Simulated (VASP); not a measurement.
## From VASP inputs to the unnamed code: BaHfO3 (strained cubic perovskite)

INCAR

```
NBANDS = 27
IBRION = -1
LREAL = .FALSE.
NSW = 0
LWAVE = .FALSE.
PREC = Accurate
LCHARG = .FALSE.
ALGO = Normal
ENCUT = 520
EDIFF = 1E-7
SIGMA = 0.01
LASPH = .TRUE.
NELM = 120
METAGGA = R2SCAN
ISIF = 2
ISMEAR = 0
```

KPOINTS

```
KPOINTS created by Atomic Simulation Environment
0
Gamma
6 6 6
0 0 0
```

KPOINTS_OPT

```
special points
4
Reciprocal
0.0000000000 0.0000000000 0.0000000000 1
0.0000000000 0.5000000000 0.0000000000 1
0.5000000000 0.5000000000 0.0000000000 1
0.5000000000 0.5000000000 0.5000000000 1
```

POSCAR

```
Ba Hf O
 1.0000000000000000
     4.0517470077000004    0.0000000000000000    0.0000000000000000
     0.0000000000000000    4.0517470077000004    0.0000000000000000
     0.0000000000000000    0.0000000000000000    4.0517470077000004
 Ba  Hf  O
   1   1   3
Cartesian
  0.0000000000000000  0.0000000000000000  0.0000000000000000
  2.0258735038500002  2.0258735038500002  2.0258735038500002
  2.0258735038500002  2.0258735038500002  0.0000000000000000
  2.0258735038500002  0.0000000000000000  2.0258735038500002
  0.0000000000000000  2.0258735038500002  2.0258735038500002
```

VASP ran with the recommended PBE PAW datasets (38 valence electrons in the cell).

Problem. Write an unnamed-code input for this cell and level of theory.

Solution. 

```yaml
crystal:
  lattice:
    - [4.0517470077, 0.0, 0.0]
    - [0.0, 4.0517470077, 0.0]
    - [0.0, 0.0, 4.0517470077]
  atoms:
    - { symbol: Ba, position: [0.0, 0.0, 0.0] }
    - { symbol: Hf, position: [0.5, 0.5, 0.5] }
    - { symbol: O, position: [0.5, 0.5, 0.0] }
    - { symbol: O, position: [0.5, 0.0, 0.5] }
    - { symbol: O, position: [0.0, 0.5, 0.5] }
kpoints:
  mp_grid: { grid: [6, 6, 6] }
  band_path:
    path: [[0.0, 0.0, 0.0], [0.0, 0.5, 0.0], [0.5, 0.5, 0.0], [0.5, 0.5, 0.5]]
    npoints: 1
hamiltonian:
  xc: r2scan
scf:
  occupations: { method: fixed }
  n_extra_bands: 5
output:
  forces: true
  stress: true
  eigenvalues: true
```

Other inputs would serve too.

```json
{"": "gap between bands v and c", "VASP": "4.30 eV", "unnamed code": "4.34 eV"}
{"": "least direct gap", "VASP": "4.42 eV", "unnamed code": "4.34 eV"}
{"": "pressure", "VASP": "18.5 GPa", "unnamed code": "19.1 GPa"}
```

Each program uses its own PAW datasets. VASP's cell holds 38 valence electrons and the unnamed code's 54. The unnamed code's stress includes a Pulay correction; VASP's doesn't.

VASP's potentials hold 38 valence electrons a cell and the unnamed code's 54, so a difference between the two programs can come from the potentials and not from the codes.

Cost: the r2SCAN single point behind this (5 atoms in its input) needed 1.7 min on one MPI rank of Intel Xeon Platinum 8488C. Launch command: `mpirun -np 1 vasp_std`. The host was shared with other jobs.
